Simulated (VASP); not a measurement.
NbP, 4 atoms in the cell. Symmetry: I4_1md, No. 109, tetragonal system. The conventional cell has a = 3.239 Å, b = 3.239 Å, c = 10.799 Å, α = 90.00°, β = 90.00°, γ = 90.00°. Within 3.3 Å of Nb (site symmetry 2mm) lie 6 P at 2.44 to 2.45 Å and 8 Nb at 3.15 to 3.24 Å. Within 3.3 Å of P (site symmetry 2mm) lie 6 Nb at 2.44 to 2.45 Å and 8 P at 3.15 to 3.24 Å. 

- Program: VASP 6.6.1
- Task: single point
- Functional: PBEsol
- Potentials or basis: VASP PAW PBE potentials, release 64 (Nb_sv, P)
- Cutoff: 520 eV
- k mesh: 18 × 18 × 18
- Occupations: gaussian, width 0.1 eV
- Spin: no spin polarisation
- Dipole correction: no
- Further INCAR settings: ALGO = Normal; EDIFF = 1e-07; NBANDS = 26

Potentials or basis: VASP PAW PBE potentials, release 64 (Nb_sv, P).

Command:

```sh
$ cat potpaw_PBE.64/Nb_sv/POTCAR potpaw_PBE.64/P/POTCAR > POTCAR
$ mpirun -np 1 vasp_std > vasp.out
```

Hardware: 1 thread of Intel(R) Xeon(R) 6975P-C (Granite Rapids), with other jobs on the host.

Task: Estimate the wall time of this run.

Result: Run time: 17 min on 1 thread of Intel(R) Xeon(R) 6975P-C (Granite Rapids) (shared host), peak memory 0.76 GiB. Counts: scf iterations 14, k points 480.
